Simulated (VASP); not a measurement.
Wanted: the native input for a VASP 6.6.1 run.

| Quantity | Value |
| --- | --- |
| Task | single point |
| Functional | PBE |
| Potentials or basis | VASP PAW PBE potentials, release 64 (Hg) |
| Cutoff | 520 eV |
| k mesh | 16 × 16 × 16 |
| Occupations | gaussian, width 0.1 eV |
| Spin | no spin polarisation |
| Dipole correction | no |
| Further INCAR settings | ALGO = Fast; EDIFF = 1e-07; NBANDS = 12 |

The structure of Hg lies in POSCAR:

```
Hg
1.0
   -2.1223687377      2.1223687377      1.7940577261
    2.1223687377     -2.1223687377      1.7940577261
    2.1223687377      2.1223687377     -1.7940577261
Hg
1
Direct
    0.0000000000      0.0000000000      0.0000000000
```

This cell differs from its parent crystal: strained.

The input as run:

INCAR

```
SYSTEM = Hg
  PREC = Accurate
  ENCUT = 520
  EDIFF = 1E-7
  ISMEAR = 0
  SIGMA = 0.1
  LREAL = .FALSE.
  LASPH = .TRUE.
  NELM = 60
  ALGO = Fast
  ISIF = 2
  LWAVE = .FALSE.
  LCHARG = .FALSE.
  GGA = PE
  NBANDS = 12
```

KPOINTS

```
regular mesh
0
G
  16 16 16
  0 0 0
```

Potentials or basis: VASP PAW PBE potentials, release 64 (Hg).

The run is started by

```bash
$ cat potpaw_PBE.64/Hg/POTCAR > POTCAR
$ mpirun -np 1 vasp_std > vasp.out
```

It gave:

```yaml
Pressure: -0.3 GPa
Band_gap_on_the_k_mesh: zero (bands 6 and 7 overlap by 1.23 eV)
```

Caveat: the cell differs from its parent crystal (strained); spin-orbit coupling is left out, which moves the levels of the heavy elements.

It took 2.1 min on 1 thread of Intel(R) Xeon(R) Platinum 8259CL CPU @ 2.50GHz (Skylake/Cascade Lake) (shared host), peak memory 0.26 GiB.
